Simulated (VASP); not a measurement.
# K (Pm-3m) in VASP: further runs, part 2 of 2

VASP 6.6.1.

## (4) Single point, r2SCAN

POSCAR reads:

```
K
1.0
    4.2986541784      0.0000000000      0.0000000000
    0.0000000000      4.2986541784      0.0000000000
    0.0000000000      0.0000000000      4.2986541784
K
1
Direct
    0.0000000000      0.0000000000      0.0000000000
```

INCAR.step1 reads:

```
  PREC = Accurate
  ENCUT = 550
  ISMEAR = -1
  SIGMA = 0.1
  LREAL = F
  LASPH = T
  NELM = 120
  NBANDS = 10
  GGA = PE
  ALGO = Normal
  EDIFF = 1E-5
  LWAVE = T
  LCHARG = F
  GGA_COMPAT = F
```

INCAR.step2 reads:

```
  PREC = Accurate
  ENCUT = 550
  EDIFF = 1E-6
  ISMEAR = -1
  SIGMA = 0.1
  LREAL = F
  LASPH = T
  NELM = 120
  ALGO = Normal
  ISIF = 2
  LWAVE = F
  LCHARG = F
  METAGGA = R2SCAN
  LMIXTAU = T
  NBANDS = 10
  ISTART = 1
  GGA_COMPAT = F
```

KPOINTS reads:

```
regular mesh
0
Gamma
  12 12 12
```

Potentials or basis: VASP PAW PBE potentials, release 64 (K_sv).

Command:

```bash
$ cat potpaw_PBE.64/K_sv/POTCAR > POTCAR
$ cp INCAR.step1 INCAR
$ mpirun -np 1 vasp_std > vasp.out
$ cp INCAR.step2 INCAR
$ mpirun -np 1 vasp_std > vasp.out
```

OUTCAR:

```text
PREC = Accurate
   ENCUT = 550
   EDIFF = 1E-6
   ISMEAR = -1
   LREAL = F
   LASPH = T
   NELM = 120
   ISIF = 2
   METAGGA = R2SCAN
   ISTART = 1

 ion  position               nearest neighbor table
   1  0.000  0.000  0.000-

  LATTYP: Found a simple cubic cell.
 ALAT       =     4.2986541784

  Lattice vectors:

 A1 = (   4.2986541784,   0.0000000000,   0.0000000000)
 A2 = (   0.0000000000,   4.2986541784,   0.0000000000)
 A3 = (   0.0000000000,   0.0000000000,   4.2986541784)

Analysis of symmetry for initial positions (statically):
=====================================================================
 Subroutine PRICEL returns:
 Original cell was already a primitive cell.

 Routine SETGRP: Setting up the symmetry group for a
 simple cubic supercell.

 Subroutine GETGRP returns: Found 48 space group operations
 (whereof 48 operations were pure point group operations)
 out of a pool of 48 trial point group operations.

The static configuration has the point symmetry O_h .

Analysis of symmetry for dynamics (positions and initial velocities):
[... 164 lines left out ...]
 k-point     1 :       0.0000    0.0000    0.0000
  band No.  band energies     occupation
      1     -34.1096      2.00000
      2     -16.7736      2.00000
      3     -16.7736      2.00000
      4     -16.7736      2.00000
      5      -2.3838      2.00000
      6       3.0200      0.00000
      7       3.0200      0.00000
      8       6.4751      0.00000
      9       6.4751      0.00000
     10       6.4753      0.00000
[... 287 lines left out ...]
 k-point    24 :       0.4167    0.3333    0.0000
  band No.  band energies     occupation
      1     -34.1027      2.00000
      2     -16.8436      2.00000
      3     -16.8270      2.00000
      4     -16.7615      2.00000
      5       0.1265      0.08009
      6       1.4801      0.00000
      7       2.5882      0.00000
      8       3.5984      0.00000
      9       5.2736      0.00000
     10       5.5780      0.00000

 [... further k-points ...]

------------------------ aborting loop because EDIFF is reached ----------------------------------------

  FORCE on cell =-STRESS in cart. coord.  units (eV):
  Direction    XX          YY          ZZ          XY          YZ          ZX
  --------------------------------------------------------------------------------------
  -------------------------------------------------------------------------------------
  Total        0.0009516      0.0009516      0.0009516      0.0000000      0.0000000     -0.0000000
  in kB        0.0191937      0.0191937      0.0191937      0.0000000      0.0000000     -0.0000000
  external PRESSURE =       0.0191937 kB  Pullay stress =       0.0000000 kB

 VOLUME and BASIS-vectors are now :
 -----------------------------------------------------------------------------
  energy-cutoff  :      550.00
  volume of cell :       79.43
      direct lattice vectors                 reciprocal lattice vectors
     4.298654178  0.000000000  0.000000000     0.232630949  0.000000000  0.000000000
     0.000000000  4.298654178  0.000000000     0.000000000  0.232630949  0.000000000
     0.000000000  0.000000000  4.298654178     0.000000000  0.000000000  0.232630949

 POSITION                                       TOTAL-FORCE (eV/Angst)
 -----------------------------------------------------------------------------------
      0.00000      0.00000      0.00000         0.000000      0.000000      0.000000
 -----------------------------------------------------------------------------------
    total drift:                               -0.000000     -0.000000     -0.000000

  FREE ENERGIE OF THE ION-ELECTRON SYSTEM (eV)
  ---------------------------------------------------
  free  energy   TOTEN  =        -5.9160947942 eV

  energy  without entropy=       -5.8909187651  energy(sigma->0) =       -5.90350678
```

OUTCAR.step1:

```text
PREC = Accurate
   ENCUT = 550
   ISMEAR = -1
   LREAL = F
   LASPH = T
   NELM = 120
[... 526 lines left out ...]

 POSITION                                       TOTAL-FORCE (eV/Angst)
 -----------------------------------------------------------------------------------
      0.00000      0.00000      0.00000         0.000000      0.000000      0.000000
 -----------------------------------------------------------------------------------
    total drift:                               -0.000000     -0.000000     -0.000000

  FREE ENERGIE OF THE ION-ELECTRON SYSTEM (eV)
  ---------------------------------------------------
  free  energy   TOTEN  =        -0.9558333992 eV

  energy  without entropy=       -0.9295884345  energy(sigma->0) =       -0.94271092
```

OSZICAR.step1:

```text
N       E                     dE             d eps       ncg     rms          rms(c)
DAV:   1     0.489035164427E+02    0.48904E+02   -0.36388E+03  1680   0.712E+02
DAV:   2     0.811521379076E+00   -0.48092E+02   -0.47417E+02  1820   0.193E+02
DAV:   3    -0.888655677401E+00   -0.17002E+01   -0.16950E+01  2620   0.297E+01
DAV:   4    -0.955670670330E+00   -0.67015E-01   -0.66870E-01  2350   0.469E+00
DAV:   5    -0.957080255757E+00   -0.14096E-02   -0.14090E-02  2518   0.545E-01    0.176E+00
DAV:   6    -0.956259987315E+00    0.82027E-03   -0.17244E-03  2482   0.261E-01    0.111E+00
DAV:   7    -0.955778363189E+00    0.48162E-03   -0.34222E-03  2450   0.357E-01    0.733E-02
DAV:   8    -0.955823624495E+00   -0.45261E-04   -0.24615E-04  2236   0.159E-01    0.260E-02
DAV:   9    -0.955833399168E+00   -0.97747E-05   -0.21716E-05  2544   0.356E-02
   1 F= -.95583340E+00 E0= -.94271092E+00  d E =-.262450E-01
```

It took 5.1 min on 1 thread of AMD EPYC (Zen 3), shared host; peak memory 0.22 GiB.

Results:

| Item | Value |
| --- | --- |
| Free energy | -5.9161 eV |
| Pressure | 0.0 GPa |
| Band gap on the k mesh | zero (an odd number of electrons rules out a gap without spin polarisation) |

Caveat: the PAW data sets were made with another functional, which shifts forces and pressure a little.

## (5) The runs side by side

```tsv
cell	k mesh	gap on the mesh (eV)	pressure (GPa)
a = 4.299 Å, 1 atom	8 × 8 × 8	none	0.0
a = 4.355 Å, 1 atom	8 × 8 × 8	none	-0.1
a = 4.299 Å, 1 atom	12 × 12 × 12	none	0.0
```

Alike in all rows: task single point; level r2SCAN; potentials or basis VASP PAW PBE potentials, release 64 (K_sv); no spin polarisation; cutoff (eV) 550; smearing fermi-dirac 0.1 eV.

Caveats: the PAW data sets were made with another functional, which shifts forces and pressure a little.

Absolute energies hang on the potentials; compare differences alone.
